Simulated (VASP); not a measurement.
CeO2 (fluorite type): single point with r2SCAN

The system is CeO2 (fluorite type).

```
CELL_PARAMETERS angstrom
0.00000 2.65738 2.65738
2.65738 0.00000 2.65738
2.65738 2.65738 0.00000
ATOMIC_POSITIONS crystal
Ce 0.00000 0.00000 0.00000
O 0.25000 0.25000 0.25000
O 0.75000 0.75000 0.75000
```

```yaml
Program: VASP 6.6.1
Task: single point
Functional: r2SCAN
Potentials_or_basis: VASP PAW PBE potentials, release 64 (Ce, O)
Cutoff: 520 eV
k_mesh: 11 × 11 × 11
Occupations: fermi-dirac, width 0.1 eV
Spin: no spin polarisation
```

```json
{"Pressure": "14.9 GPa", "Band gap on the k mesh": "2.39 eV (least direct gap 2.50 eV)"}
```

Levels at points of the mesh, in eV from the valence-band top:
| k point | band 8 | band 9 | band 10 | band 11 | band 12 | band 13 | band 14 | band 15 | band 16 | band 17 |
| --- | --- | --- | --- | --- | --- | --- | --- | --- | --- | --- |
| (0.00, 0.00, 0.00) | -4.32 | -4.32 | -0.74 | -0.74 | -0.74 | 2.85 | 2.85 | 2.85 | 3.07 | 3.49 |

It took 100 s on 1 thread of Intel(R) Xeon(R) 6975P-C (Granite Rapids), on a shared host, peak memory 0.2 GiB.

Caveat: the cell stands under pressure; the PAW data sets were made with another functional, which shifts forces and pressure a little; spin-orbit coupling is left out, which moves the levels of the heavy elements; an odd mesh through Γ misses points on the zone boundary, where band edges can lie. Spin polarisation is off, so any magnetic state and its effect on volume and gap are missing.
